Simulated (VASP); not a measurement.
# PtS2: single point with PBE+D3(BJ)

Slab: PtS2, a slab with vacuum.

```
CELL_PARAMETERS angstrom
3.54123 0.00000 0.00000
-1.77062 3.06680 0.00000
0.00000 0.00000 22.46779
ATOMIC_POSITIONS crystal
Pt 0.00000 0.00000 0.25556
Pt 0.66667 0.33333 0.53480
S 0.33333 0.66667 0.31084
S 0.66667 0.33333 0.20029
S 0.00000 0.00000 0.59008
S 0.33333 0.66667 0.47953
```

```json
{
 "Program": "VASP 6.6.1",
 "Task": "single point",
 "Functional": "PBE",
 "Dispersion": "D3(BJ)",
 "Potentials or basis": "VASP PAW PBE potentials, release 64 (Pt, S)",
 "Cutoff": "400 eV",
 "k mesh": "9 × 9 × 1",
 "Occupations": "gaussian, width 0.05 eV",
 "Spin": "no spin polarisation"
}
```

- Largest force: 0.044 eV/Å
- Band gap on the k mesh: 1.54 eV, indirect (least direct gap 1.63 eV)
- Dispersion energy per atom: -0.306 eV

Forces on the atoms (eV/Å):
```
Pt   0.000  0.000  0.036
Pt   0.000  0.000 -0.036
S    0.000  0.000 -0.011
S    0.000  0.000  0.044
S    0.000  0.000 -0.044
S    0.000  0.000  0.011
```

Levels at points of the mesh, in eV from the valence-band top:
```csv
k point,band 18,band 19,band 20,band 21,band 22,band 23,band 24,band 25,band 26,band 27
"(0.00, 0.00, 0.00)",-0.53,-0.43,-0.43,-0.40,-0.40,3.04,3.04,3.08,3.08,5.27
```

Wall time 84 s on 1 thread of Intel(R) Xeon(R) Platinum 8488C (Sapphire Rapids), with other jobs on the host, peak memory 0.29 GiB.

Caveat: spin-orbit coupling is left out, which moves the levels of the heavy elements.
